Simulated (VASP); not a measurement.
A run of VASP 6.6.1:

INCAR

```
ALGO = Normal
EDIFF = 1E-6
ENCUT = 500
GGA = PE
GGA_COMPAT = False
ISIF = 2
ISMEAR = 0
LASPH = True
LCHARG = True
LELF = True
LREAL = False
LVHAR = True
LWAVE = False
NBANDS = 12
NELM = 120
PREC = Accurate
SIGMA = 0.1
```

The input KPOINTS:

```
k-points
0
Gamma
  18 18 18
```

POSCAR

```
Au
1.0
    0.0000000000      2.0790675882      2.0790675882
    2.0790675882      0.0000000000      2.0790675882
    2.0790675882      2.0790675882      0.0000000000
Au
1
Direct
    0.0000000000      0.0000000000      0.0000000000
```

Potentials or basis: VASP PAW PBE potentials, release 64 (Au).

Launch:

```console
$ cat potpaw_PBE.64/Au/POTCAR > POTCAR
$ mpirun -np 1 vasp_std > vasp.out
```

Hardware: 1 thread of Intel Xeon 8481C, on a shared host.

Problem. How long does it take, and how much memory?

Solution. Wall time 23 s on 1 thread of Intel Xeon 8481C (shared host), peak memory 0.17 GiB. Counts: scf iterations 11, k points 195.
